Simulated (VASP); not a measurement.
# K in VASP: a series of runs, part 2 of 2

VASP 6.6.1. The steps go on from the part before.

### 3 Single point, PBEsol (strained)

The input, INCAR:

```
SYSTEM = K
PREC = Accurate ; ENCUT = 520
EDIFF = 1E-6 ; ISMEAR = 0
SIGMA = 0.1 ; LREAL = .FALSE.
LASPH = .TRUE. ; NELM = 100
ALGO = Normal ; ISIF = 2
LWAVE = .FALSE. ; LCHARG = .TRUE.
GGA = PS ; LELF = .TRUE.
LVHAR = .TRUE. ; NBANDS = 16
```

The input, KPOINTS:

```
Automatic mesh
0
G
  10 10 6
  0 0 0
```

The input, POSCAR:

```
K
1.0
    2.4250899088     -3.9295416532      0.0000000000
    2.4250899088      3.9295416532      0.0000000000
    0.0000000000      0.0000000000      7.8660118882
K
2
Direct
    0.8329659874      0.1670340126      0.2500000000
    0.1670340126      0.8329659874      0.7500000000
```

Potentials or basis: VASP PAW PBE potentials, release 64 (K_sv).

Command:

```console
$ cat potpaw_PBE.64/K_sv/POTCAR > POTCAR
$ mpirun -np 1 vasp_std > vasp.out
```

Run time: 6.3 min. Hardware: 1 thread of Intel Xeon Platinum 8259CL at 2.50GHz (Skylake/Cascade Lake), shared host; peak memory 0.4 GiB.

The run converged. Its results:

| Property | Result |
| --- | --- |
| Free energy | -2.2634 eV |
| Pressure | -0.2 GPa |
| Largest force | 0.014 eV/Å |
| Band gap on the k mesh | zero (bands 9 and 10 overlap by 2.46 eV) |

Forces in eV/Å, atoms in the order of the input:
```
K    0.000  0.014  0.000
K    0.000 -0.014  0.000
```

Stress tensor (GPa, compression positive):
```
-0.24  0.00  0.00
 0.00 -0.02  0.00
 0.00  0.00 -0.28
```

Levels at points of the mesh, in eV from the Fermi level:
| k point | band 6 | band 7 | band 8 | band 9 | band 10 | band 11 | band 12 | band 13 |
| --- | --- | --- | --- | --- | --- | --- | --- | --- |
| (0.00, 0.00, 0.00) | -15.51 | -15.51 | -15.51 | -2.13 | 0.24 | 0.47 | 3.87 | 4.04 |
| (0.50, 0.00, 0.00) | -15.53 | -15.52 | -15.52 | 0.10 | 0.23 | 1.60 | 1.98 | 2.19 |
| (0.50, 0.50, 0.00) | -15.54 | -15.52 | -15.52 | 0.31 | 0.43 | 1.70 | 1.95 | 2.38 |
| (0.00, 0.00, 0.50) | -15.51 | -15.51 | -15.51 | -1.45 | -1.45 | 2.62 | 2.62 | 3.94 |
| (0.50, 0.00, 0.50) | -15.53 | -15.52 | -15.52 | 0.59 | 0.59 | 0.80 | 0.80 | 3.07 |
| (0.50, 0.50, 0.50) | -15.53 | -15.52 | -15.52 | 0.76 | 0.76 | 1.02 | 1.02 | 3.01 |

Caveat: the cell differs from its parent crystal (strained); the PAW data sets were made with another functional, which shifts forces and pressure a little.

### 4 Single point, PBEsol (strained and its atoms moved)

The input, INCAR:

```
PREC     = Accurate       # precision mode
ENCUT    = 520            # plane-wave cutoff, eV
EDIFF    = 1E-6           # SCF threshold, eV
ISMEAR   = 0              # smearing method
SIGMA    = 0.1            # smearing width, eV
LREAL    = F              # projectors in reciprocal space
LASPH    = T              # aspherical terms in the spheres
NELM     = 100            # most SCF steps
ALGO     = Normal         # electronic algorithm
ISIF     = 2              # what is computed and relaxed
LWAVE    = F              # write WAVECAR
LCHARG   = F              # write CHGCAR
GGA      = PS             # functional
NBANDS   = 16             # bands
```

The input, KPOINTS:

```
regular mesh
0
Gamma
  8 8 6
```

The input, POSCAR:

```
K
1.0
    2.5748783156     -4.2061553513      0.0067595095
    2.5748783156      4.2061553513     -0.0067595095
    0.0000000000     -0.0130457027      8.1487989762
K
2
Direct
    0.8249526464      0.1750473536      0.2437734981
    0.1750473536      0.8249526464      0.7562265019
```

Potentials or basis: VASP PAW PBE potentials, release 64 (K_sv).

Command:

```console
$ cat potpaw_PBE.64/K_sv/POTCAR > POTCAR
$ mpirun -np 1 vasp_std > vasp.out
```

OUTCAR:

```text
PREC = Accurate
   ENCUT = 520
   EDIFF = 1E-6
   ISMEAR = 0
   LREAL = F
   LASPH = T
   NELM = 100
   ISIF = 2
   GGA = PS

 ion  position               nearest neighbor table
   1  0.825  0.175  0.244-
   2  0.175  0.825  0.756-

  LATTYP: Found a base centered monoclinic cell.
 ALAT       =     8.4123215655
 B/A-ratio  =     0.6121683047
 C/A-ratio  =     0.9686754549
 COS(beta)  =    -0.0032079792

  Lattice vectors:
[... 641 lines left out ...]
     16       3.7686      0.00000

 [... further k-points ...]

------------------------ aborting loop because EDIFF is reached ----------------------------------------

  FORCE on cell =-STRESS in cart. coord.  units (eV):
  Direction    XX          YY          ZZ          XY          YZ          ZX
  --------------------------------------------------------------------------------------
  -------------------------------------------------------------------------------------
  Total       -0.6143832     -0.5147847     -0.6475456      0.0000000      0.0037443      0.0000000
  in kB       -5.5768041     -4.6727414     -5.8778224      0.0000000      0.0339873      0.0000000
  external PRESSURE =      -5.3757893 kB  Pullay stress =       0.0000000 kB

 VOLUME and BASIS-vectors are now :
 -----------------------------------------------------------------------------
  energy-cutoff  :      520.00
  volume of cell :      176.51
      direct lattice vectors                 reciprocal lattice vectors
     2.574878316 -4.206155351  0.006759510     0.194183934 -0.118873709 -0.000190309
     2.574878316  4.206155351 -0.006759510     0.194183934  0.118873709  0.000190309
     0.000000000 -0.013045703  8.148798976     0.000000000  0.000197214  0.122717786

 POSITION                                       TOTAL-FORCE (eV/Angst)
 -----------------------------------------------------------------------------------
      2.57488     -2.73678      1.99085         0.000000      0.003435      0.021842
      2.57488      2.72374      6.15794         0.000000     -0.003435     -0.021842
 -----------------------------------------------------------------------------------
    total drift:                                0.000000      0.000000     -0.000000

  FREE ENERGIE OF THE ION-ELECTRON SYSTEM (eV)
  ---------------------------------------------------
  free  energy   TOTEN  =        -2.2005999326 eV

  energy  without entropy=       -2.1917128485  energy(sigma->0) =       -2.19615639
```

OSZICAR:

```text
N       E                     dE             d eps       ncg     rms          rms(c)
DAV:   1     0.111585301430E+03    0.11159E+03   -0.73784E+03  3648   0.864E+02
DAV:   2     0.652506610922E+01   -0.10506E+03   -0.10251E+03  4344   0.249E+02
DAV:   3    -0.167941222134E+01   -0.82045E+01   -0.81781E+01  6704   0.516E+01
DAV:   4    -0.219554719855E+01   -0.51613E+00   -0.51593E+00  5352   0.915E+00
DAV:   5    -0.220227784658E+01   -0.67306E-02   -0.67304E-02  5976   0.943E-01    0.215E+00
DAV:   6    -0.220056350127E+01    0.17143E-02   -0.51045E-03  5136   0.461E-01    0.137E+00
DAV:   7    -0.220044433457E+01    0.11917E-03   -0.10525E-02  4784   0.584E-01    0.107E-01
DAV:   8    -0.220056756312E+01   -0.12323E-03   -0.13044E-03  5824   0.282E-01    0.399E-02
DAV:   9    -0.220059471843E+01   -0.27155E-04   -0.28071E-05  5488   0.426E-02    0.167E-02
DAV:  10    -0.220059974449E+01   -0.50261E-05   -0.17362E-05  5096   0.256E-02    0.377E-03
DAV:  11    -0.220059993258E+01   -0.18809E-06   -0.80747E-07  4008   0.768E-03
   1 F= -.22005999E+01 E0= -.21961564E+01  d E =-.888708E-02
```

It took 9.3 min on 1 thread of Intel Xeon Platinum 8259CL at 2.50GHz (Skylake/Cascade Lake), shared host; peak memory 0.46 GiB.

What came out:

* Free energy: -2.2006 eV
* Pressure: -0.5 GPa
* Largest force: 0.022 eV/Å
* Band gap on the k mesh: zero (bands 9 and 10 overlap by 2.28 eV)

Forces in eV/Å, atoms in the order of the input:
```
K    0.000  0.003  0.022
K    0.000 -0.003 -0.022
```

Caveat: the cell differs from its parent crystal (strained and its atoms moved); the PAW data sets were made with another functional, which shifts forces and pressure a little.

### 5 Summary

| cell | k mesh | gap on the mesh (eV) | pressure (GPa) | largest force (eV/Å) |
| --- | --- | --- | --- | --- |
| a = 4.868, b = 4.868, c = 8.249 Å, angles 90.0, 90.0, 118.8°, 2 atoms, atomic positions A | 10 × 10 × 6 | none | -0.5 | 0.01 |
| a = 4.618, b = 4.618, c = 7.866 Å, angles 90.0, 90.0, 116.6°, 2 atoms, atomic positions B | 10 × 10 × 6 | none | -0.2 | 0.01 |
| a = 4.932, b = 4.932, c = 8.149 Å, angles 90.2, 89.8, 117.1°, 2 atoms, atomic positions C | 8 × 8 × 6 | none | -0.5 | 0.02 |

Alike in all rows: task single point; level PBEsol; potentials or basis VASP PAW PBE potentials, release 64 (K_sv); no spin polarisation; cutoff (eV) 520; smearing gaussian 0.1 eV.

Caveats: the PAW data sets were made with another functional, which shifts forces and pressure a little.

Total energies depend on the potentials used, so only differences within one code and one set of settings carry meaning.
